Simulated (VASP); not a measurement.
A run of VASP 6.6.1:

The input INCAR:

```
PREC = Accurate
ENCUT = 520
EDIFF = 1E-7
ISMEAR = 0
SIGMA = 0.02
LREAL = F
LASPH = T
NELM = 120
ALGO = Normal
ISIF = 2
LWAVE = F
LCHARG = F
GGA = PE
IBRION = 2
NSW = 60
EDIFFG = -0.002
GGA_COMPAT = F
NELMIN = 4
```

Contents of KPOINTS:

```
Automatic mesh
0
Gamma
  9 9 9
```

POSCAR

```
C
1.0
    0.0166674946      1.8203285214      1.8203285214
    1.8203285214      0.0166674946      1.8203285214
    1.8203285214      1.8203285214      0.0166674946
C
2
Direct
   -0.0001100501     -0.0001100501     -0.0001100501
    0.2501100501      0.2501100501      0.2501100501
```

Potentials or basis: VASP PAW PBE potentials, release 64 (C).

Run with:

```sh
$ cat potpaw_PBE.64/C/POTCAR > POTCAR
$ mpirun -np 1 vasp_std > vasp.out
```

Hardware: 1 thread of Intel Xeon 8481C, on a shared host.

How long does it take, and how much memory?

Wall time 9.3 s on 1 thread of Intel Xeon 8481C, with other jobs on the host, peak memory 0.12 GiB. Counts: scf iterations 20, k points 85, ion steps 3.
